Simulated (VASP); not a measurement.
# Ag (I4/mmm) in VASP: further runs

The runs below take Ag through single point, with PBE.

Program: VASP 6.6.1. These are calculated values, not measurements. Logs are shortened: lines on timing, memory, paths and dates and some standing lists are left out, and cuts for length are marked.

### Step 1. The cell of the first run

It takes space group I4/mmm (No. 139, tetragonal). Conventional cell: a = 2.745 Å, b = 2.745 Å, c = 4.086 Å, α = 90.00°, β = 90.00°, γ = 90.00°. Ag (site symmetry 4/mmm) has 12 Ag at 2.74 to 2.82 Å within 3.6 Å.

### Step 2. Single point, PBE (strain -0.050 along x and y, +0.000 along z)

INCAR

```
SYSTEM = Ag
PREC = Accurate
ENCUT = 520
EDIFF = 1E-6
ISMEAR = 0
SIGMA = 0.15
LREAL = .FALSE.
LASPH = .TRUE.
NELM = 80
ALGO = Fast
ISIF = 2
LWAVE = .FALSE.
LCHARG = .TRUE.
GGA = PE
LELF = .TRUE.
LVHAR = .TRUE.
NBANDS = 12
```

KPOINTS

```
Automatic mesh
0
G
  20 20 20
  0 0 0
```

POSCAR

```
Ag
1.0
    0.0000000000      1.9409450000      2.0431000000
    1.9409450000      0.0000000000      2.0431000000
    1.9409450000      1.9409450000      0.0000000000
Ag
1
Direct
    0.0000000000      0.0000000000      0.0000000000
```

Potentials or basis: VASP PAW PBE potentials, release 64 (Ag).

Launch:

```sh
$ cat potpaw_PBE.64/Ag/POTCAR > POTCAR
$ mpirun -np 1 vasp_std > vasp.out
```

OUTCAR:

```text
SYSTEM = Ag
   PREC = Accurate
   ENCUT = 520
   EDIFF = 1E-6
   ISMEAR = 0
   LREAL = .FALSE.
   LASPH = .TRUE.
   NELM = 80
   ISIF = 2
   GGA = PE

 ion  position               nearest neighbor table
   1  0.000  0.000  0.000-

  LATTYP: Found a body centered tetragonal cell.
 ALAT       =     2.7449107428
 C/A-ratio  =     1.4886458551

  Lattice vectors:

 A1 = (  -1.9409450000,   0.0000000000,   2.0431000000)
 A2 = (   1.9409450000,   0.0000000000,   2.0431000000)
 A3 = (   0.0000000000,   1.9409450000,  -2.0431000000)

Analysis of symmetry for initial positions (statically):
=====================================================================
 Subroutine PRICEL returns:
 Original cell was already a primitive cell.

 Routine SETGRP: Setting up the symmetry group for a
 body centered tetragonal supercell.

 Subroutine GETGRP returns: Found 16 space group operations
 (whereof 16 operations were pure point group operations)
 out of a pool of 16 trial point group operations.

The static configuration has the point symmetry D_4h.

Analysis of symmetry for dynamics (positions and initial velocities):
=====================================================================
 Subroutine PRICEL returns:
 Original cell was already a primitive cell.

 Routine SETGRP: Setting up the symmetry group for a
 body centered tetragonal supercell.

 Subroutine GETGRP returns: Found 16 space group operations
 (whereof 16 operations were pure point group operations)
 out of a pool of 16 trial point group operations.

The dynamic configuration has the point symmetry D_4h.

 Subroutine INISYM returns: Found 16 space group operations
 (whereof 16 operations are pure point group operations),
 and found     1 'primitive' translations

----------------------------------------------------------------------------------------

                                     Primitive cell

  volume of cell :      15.3938

  direct lattice vectors                    reciprocal lattice vectors
     0.000000000  1.940945000  2.043100000    -0.257606475  0.257606475  0.244726151
     1.940945000  0.000000000  2.043100000     0.257606475 -0.257606475  0.244726151
     1.940945000  1.940945000  0.000000000     0.257606475  0.257606475 -0.244726151

  length of vectors
     2.818071167  2.818071167  2.744910743     0.438877069  0.438877069  0.438877069

  position of ions in fractional coordinates (direct lattice)
     0.000000000  0.000000000  0.000000000

  ion indices of the primitive-cell ions
   primitive index   ion index
                 1           1

----------------------------------------------------------------------------------------

 KPOINTS: Automatic mesh

Automatic generation of k-mesh.
 Grid dimensions read from file:
 generate k-points for:   20   20   20

 Generating k-lattice:

  Cartesian coordinates                     Fractional coordinates (reciprocal lattice)
    -0.012880324  0.012880324  0.012236308     0.050000000  0.000000000  0.000000000
     0.012880324 -0.012880324  0.012236308     0.000000000  0.050000000  0.000000000
     0.012880324  0.012880324 -0.012236308     0.000000000  0.000000000  0.050000000

  Length of vectors
     0.021943853  0.021943853  0.021943853

  Shift w.r.t. Gamma in fractional coordinates (k-lattice)
     0.000000000  0.000000000  0.000000000

 Subroutine IBZKPT returns following result:
 ===========================================

 Found    641 irreducible k-points:

 Following reciprocal coordinates:
            Coordinates               Weight
  0.000000  0.000000  0.000000      1.000000
  0.050000  0.000000  0.000000      8.000000
  0.100000  0.000000  0.000000      8.000000
  0.150000  0.000000  0.000000      8.000000
  0.200000  0.000000  0.000000      8.000000
  0.250000  0.000000  0.000000      8.000000
[... 16 lines left out ...]
 -0.400000  0.050000  0.000000      8.000000
 -0.350000  0.050000  0.000000      8.000000
 [... further k-points ...]
   k-points           NKPTS =    641   k-points in BZ     NKDIM =    641   number of bands    NBANDS=     12
   number of dos      NEDOS =    301   number of ions     NIONS =      1
   total plane-waves  NPLWV =  11520
   dimension x,y,z NGX =    24 NGY =   24 NGZ =   20
   dimension x,y,z NGXF=    48 NGYF=   48 NGZF=   40
   ions per type =               1
   NGX,Y,Z   is equivalent  to a cutoff of  14.16, 14.16, 12.11 a.u.
   NGXF,Y,Z  is equivalent  to a cutoff of  28.32, 28.32, 24.23 a.u.
 SYSTEM =  Ag
   PREC   = accura    normal or accurate (medium, high low for compatibility)
   ISTART =      0    job   : 0-new  1-cont  2-samecut
   ICHARG =      2    charge: 1-file 2-atom 10-const
   ISPIN  =      1    spin polarized calculation?
   LNONCOLLINEAR =      F non collinear calculations
   LSORBIT =      F    spin-orbit coupling
   LASPH  =      T    aspherical Exc in radial PAW
   ENCUT  =  520.0 eV  38.22 Ry    6.18 a.u.   5.24  5.24  5.10*2*pi/ulx,y,z
   NELM   =     80;   NELMIN=  2; NELMDL= -5     # of ELM steps
   EDIFF  = 0.1E-05   stopping-criterion for ELM
   LREAL  =      F    real-space projection
   EDIFFG = 0.1E-04   stopping-criterion for IOM
   NSW    =      0    number of steps for IOM
   IBRION =     -1    ionic relax: 0-MD 1-quasi-New 2-CG
   NFREE  =      0    steps in history (QN), initial steepest desc. (CG)
   ISIF   =      2    stress and relaxation
   ISYM   =      2    0-nonsym 1-usesym 2-fastsym
   POTIM  = 0.5000    time-step for ionic-motion
   TEBEG  =    0.0;   TEEND  =   0.0 temperature during run
   PSTRESS=    0.0 pullay stress
   NELECT =      11.0000    total number of electrons
   NUPDOWN=      -1.0000    fix difference up-down
   EMIN   =  10.00;   EMAX   =-10.00  energy-range for DOS
   EFERMI =   0.00;   METHOD = LEGACY
   ISMEAR =     0;   SIGMA  =   0.15  broadening in eV -4-tet -1-fermi 0-gaus
   EFERMI_NEDOS =   21; number of points for ismear=-14 and -15
   IALGO  =     68    algorithm
   IMIX   =      4    mixing-type and parameters
     AMIX     =   0.40;   BMIX     =  1.00
     AMIX_MAG =   1.60;   BMIX_MAG =  1.00
  volume/ion in A,a.u.               =      15.39       103.88
  Fermi-wavevector in a.u.,A,eV,Ry     =   1.463604  2.765811 29.145554  2.142138
  Thomas-Fermi vector in A             =   2.579679
   LORBIT       =      0    0 simple, 1 ext, 2 COOP (PROOUT), +10 PAW based schemes
   GGA     = PE    functional components
   LHFCALC =     F    Hartree Fock is set to
   AEXX    =    0.0000 exact exchange contribution
   IVDW    =     0    specifies the selected vdW correction
   LEPSILON=     F    determine dielectric tensor
   LRPA    =     F    only Hartree local field effects (RPA)
 non-spin polarized calculation
 RMM-DIIS sequential band-by-band and
 Gauss-broadening in eV      SIGMA  =   0.15
  energy-cutoff  :      520.00
  volume of cell :       15.39
 maximum number of plane-waves:       428
 NGX is ok and might be reduce to    24

 number of electron      10.9999998 magnetization

 Free energy of the ion-electron system (eV)
  ---------------------------------------------------
  ext. energy  EPLUGINS =         0.00000000
  ---------------------------------------------------
  free energy    TOTEN  =        -2.58418606 eV

  energy without entropy =       -2.58164059  energy(sigma->0) =       -2.58291332

 E-fermi :   9.9780     XC(G=0): -12.8312

 val. band max:        9.9522550356   @ k =   0.5000   0.3500   0.1000
 cond. band min:       9.9783159670   @ k =   0.4500   0.0500   0.4000
 fundamental gap:      0.0260609314
 Fermi energy:         9.9780217214

 k-point     1 :       0.0000    0.0000    0.0000
  band No.  band energies     occupation
      1       1.3847      2.00000
      2       4.4738      2.00000
      3       4.8646      2.00000
      4       4.8646      2.00000
      5       5.7496      2.00000
      6       6.1619      2.00000
      7      26.1855      0.00000
      8      29.7244      0.00000
      9      30.6421      0.00000
     10      30.6421      0.00000
     11      35.4104      0.00000
     12      37.0877      0.00000

 k-point     2 :       0.0500    0.0000    0.0000
  band No.  band energies     occupation
      1       1.4703      2.00000
      2       4.4873      2.00000
      3       4.8539      2.00000
      4       4.8900      2.00000
      5       5.7436      2.00000
      6       6.1468      2.00000
      7      26.2337      0.00000
      8      29.4370      0.00000
      9      30.2907      0.00000
     10      30.7026      0.00000
     11      35.7374      0.00000
     12      36.8735      0.00000

 k-point     3 :       0.1000    0.0000    0.0000
  band No.  band energies     occupation
      1       1.7190      2.00000
      2       4.5125      2.00000
      3       4.8380      2.00000
      4       4.9594      2.00000
      5       5.7361      2.00000
      6       6.1087      2.00000
      7      26.2610      0.00000
      8      28.2215      0.00000
      9      30.2853      0.00000
     10      30.8672      0.00000
     11      35.0089      0.00000
     12      36.7137      0.00000
[... 286 lines left out ...]
 k-point    23 :      -0.4000    0.0500    0.0000
  band No.  band energies     occupation
      1       2.9489      2.00000
      2       4.5483      2.00000
      3       4.9464      2.00000
      4       6.6183      2.00000
      5       6.6514      2.00000
      6       8.4893      2.00000
      7      15.6555      0.00000
      8      25.2396      0.00000
      9      28.1932      0.00000
     10      30.1084      0.00000
     11      33.9821      0.00000
     12      34.8633      0.00000

 k-point    24 :      -0.3500    0.0500    0.0000
  band No.  band energies     occupation
      1       3.0130      2.00000
      2       4.6156      2.00000
      3       5.0071      2.00000
      4       6.2729      2.00000
      5       6.4630      2.00000
      6       7.5308      2.00000
      7      17.3440      0.00000
      8      25.5241      0.00000
      9      28.5723      0.00000
     10      30.9087      0.00000
     11      33.7899      0.00000
     12      34.6503      0.00000

 [... further k-points ...]

------------------------ aborting loop because EDIFF is reached ----------------------------------------

  FORCE on cell =-STRESS in cart. coord.  units (eV):
  Direction    XX          YY          ZZ          XY          YZ          ZX
  --------------------------------------------------------------------------------------
  -------------------------------------------------------------------------------------
  Total        2.0746898      2.0746898      1.7432372      0.0000000      0.0000000      0.0000000
  in kB      215.9323326    215.9323326    181.4349708      0.0000000      0.0000000      0.0000000
  external PRESSURE =     204.4332120 kB  Pullay stress =       0.0000000 kB

 VOLUME and BASIS-vectors are now :
 -----------------------------------------------------------------------------
  energy-cutoff  :      520.00
  volume of cell :       15.39
      direct lattice vectors                 reciprocal lattice vectors
     0.000000000  1.940945000  2.043100000    -0.257606475  0.257606475  0.244726151
     1.940945000  0.000000000  2.043100000     0.257606475 -0.257606475  0.244726151
     1.940945000  1.940945000  0.000000000     0.257606475  0.257606475 -0.244726151

 POSITION                                       TOTAL-FORCE (eV/Angst)
 -----------------------------------------------------------------------------------
      0.00000      0.00000      0.00000         0.000000     -0.000000      0.000000
 -----------------------------------------------------------------------------------
    total drift:                               -0.000000      0.000000     -0.000000

  FREE ENERGIE OF THE ION-ELECTRON SYSTEM (eV)
  ---------------------------------------------------
  free  energy   TOTEN  =        -2.5841860608 eV

  energy  without entropy=       -2.5816405872  energy(sigma->0) =       -2.58291332
```

It took 2.1 min on 1 thread of Intel Xeon Platinum 8375C at 2.90GHz (Ice Lake), shared host; peak memory 0.23 GiB.

Results:

```yaml
Free_energy: -2.5842 eV
Pressure: 20.4 GPa
Band_gap_on_the_k_mesh: zero (an odd number of electrons rules out a gap without spin polarisation)
```

Stress tensor (GPa, compression positive):
```
21.59  0.00  0.00
 0.00 21.59  0.00
 0.00  0.00 18.14
```

Caveat: the cell differs from its parent crystal (strain -0.050 along x and y, +0.000 along z); the cell stands under pressure.

### Step 3. Single point, PBE (strain -0.025 along x and y, -0.050 along z)

INCAR

```
SYSTEM = Ag
PREC = Accurate
ENCUT = 520
EDIFF = 1E-6
ISMEAR = 0
SIGMA = 0.15
LREAL = .False.
LASPH = .True.
NELM = 60
ALGO = Fast
ISIF = 2
LWAVE = .False.
LCHARG = .False.
GGA = PE
NBANDS = 12
```

KPOINTS

```
regular mesh
0
Gamma
  20 20 20
  0 0 0
```

POSCAR

```
Ag
1.0
    0.0000000000      1.9920225000      1.9409450000
    1.9920225000      0.0000000000      1.9409450000
    1.9920225000      1.9920225000      0.0000000000
Ag
1
Direct
    0.0000000000      0.0000000000      0.0000000000
```

Potentials or basis: VASP PAW PBE potentials, release 64 (Ag).

Launch:

```sh
$ cat potpaw_PBE.64/Ag/POTCAR > POTCAR
$ mpirun -np 1 vasp_std > vasp.out
```

It took 84 s on 1 thread of Intel Xeon Platinum 8375C at 2.90GHz (Ice Lake), shared host; peak memory 0.24 GiB.

The run converged. Its results:

- Free energy: -2.5897 eV
- Pressure: 20.2 GPa
- Band gap on the k mesh: zero (an odd number of electrons rules out a gap without spin polarisation)

Stress tensor (GPa, compression positive):
```
19.79  0.00  0.00
 0.00 19.79  0.00
 0.00  0.00 21.10
```

Levels at points of the mesh, in eV from the Fermi level:
```
           k point  band 4  band 5  band 6  band 7  band 8  band 9
(0.00, 0.00, 0.00)   -5.11   -4.10   -3.90   16.19   20.20   20.20
(0.50, 0.00, 0.00)   -3.10   -3.01   -0.72    4.18   15.39   18.60
(0.50, 0.50, 0.00)   -2.79   -2.79    1.81    8.01   10.83   10.83
(0.50, 0.00, 0.50)   -2.88   -2.74    1.32    7.32   11.28   11.37
```

Caveat: the cell differs from its parent crystal (strain -0.025 along x and y, -0.050 along z); the cell stands under pressure.

The gap in the log of VASP goes by the Fermi energy; the results here count the filled bands.